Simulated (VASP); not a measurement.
A run of VASP 6.6.1:

INCAR

```
ALGO     = Normal         # electronic algorithm
DIPOL    = 0.5 0.5 0.500
EDIFF    = 1E-6           # SCF threshold, eV
ENCUT    = 520            # plane-wave cutoff, eV
GGA      = CA             # functional
IDIPOL   = 3            
ISIF     = 2              # what is computed and relaxed
ISMEAR   = 0              # smearing method
LASPH    = True           # aspherical terms in the spheres
LCHARG   = True           # write CHGCAR
LDIPOL   = True         
LELF     = True           # ELF
LREAL    = False          # projectors in reciprocal space
LVACPOTAV= True         
LVHAR    = True         
LWAVE    = False          # write WAVECAR
NBANDS   = 11             # bands
NELM     = 100            # most SCF steps
PREC     = Accurate       # precision mode
SIGMA    = 0.1            # smearing width, eV
```

File KPOINTS:

```
k-points
0
Gamma
  15 15 1
```

File POSCAR:

```
Si
1.0
    3.9540000000      0.0000000000      0.0000000000
   -1.9770000000      3.4242644466      0.0000000000
    0.0000000000      0.0000000000     28.0000000000
Si
2
Direct
    0.3333333333      0.6666666667      0.5127500000
    0.6666666667      0.3333333333      0.4872500000
```

Potentials or basis: VASP PAW LDA potentials, release 64 (Si).

The run is started by

```bash
$ cat potpaw_LDA.64/Si/POTCAR > POTCAR
$ mpirun -np 1 vasp_std > vasp.out
```

Hardware: 1 thread of Intel Xeon 6975P-C, with other jobs on the host.

Question: How long does it take, and how much memory?

Answer: It took 3.1 min on 1 thread of Intel Xeon 6975P-C (shared host), peak memory 0.37 GiB. Counts: scf iterations 21, k points 27.
